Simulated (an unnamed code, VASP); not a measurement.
## SiMo3: VASP beside the unnamed code

```
Si Mo
1.0
     4.88411    0.00000    0.00000
     0.00000    4.88411    0.00000
     0.00000    0.00000    4.88411
Si Mo
2 6
Cartesian
  0.0000 0.0000 0.0000
  2.4421 2.4421 2.4421
  1.2210 0.0000 2.4421
  2.4421 3.6631 0.0000
  3.6631 0.0000 2.4421
  2.4421 1.2210 0.0000
  0.0000 2.4421 3.6631
  0.0000 2.4421 1.2210
```

Alike in both runs: functional r2SCAN; k mesh 7 × 7 × 7; occupations fermi-dirac, width 0.1 eV; no spin polarisation.

The unnamed code relaxed the structure, and its values are those at the end. VASP's run is a single point on that final structure, the one shown.

```csv
,VASP,unnamed code
version,VASP 6.6.1,unnamed code
potentials or method,"VASP PAW PBE potentials, release 64 (Si, Mo_sv)",PAW plane waves
plane-wave cutoff (eV),520,500
valence electrons in the cell,92,92
```

|  | VASP | unnamed code | unnamed code less VASP |
| --- | --- | --- | --- |
| gap on the k mesh at the Fermi level (eV) | none | none | - |
| pressure (GPa) | 0.9 | 0.0 | -0.92 |

VASP's potentials were made for PBE, not for r2SCAN. A gap of «none» marks a metal or a gap that the smearing closes.

Run times:

|  | VASP | unnamed code |
| --- | --- | --- |
| wall time | not given | 31 s |
| run on | 1 core | 2 threads |
| processor | Intel Xeon 6975P-C (Granite Rapids) | Arm Neoverse V2 |
| launch command | `mpirun -np 1 vasp_std > vasp.out` | `dft run input.yaml --threads 2 --pin off --max-ram 5632MiB --backend cpu --events-out ev --progress --plain --runs-dir out` |

Each run was timed once on a shared host, so it is rough. The unnamed code's time covers its whole relaxation, of 4 steps. The unnamed code was a development build. These times show the scale of the cost.
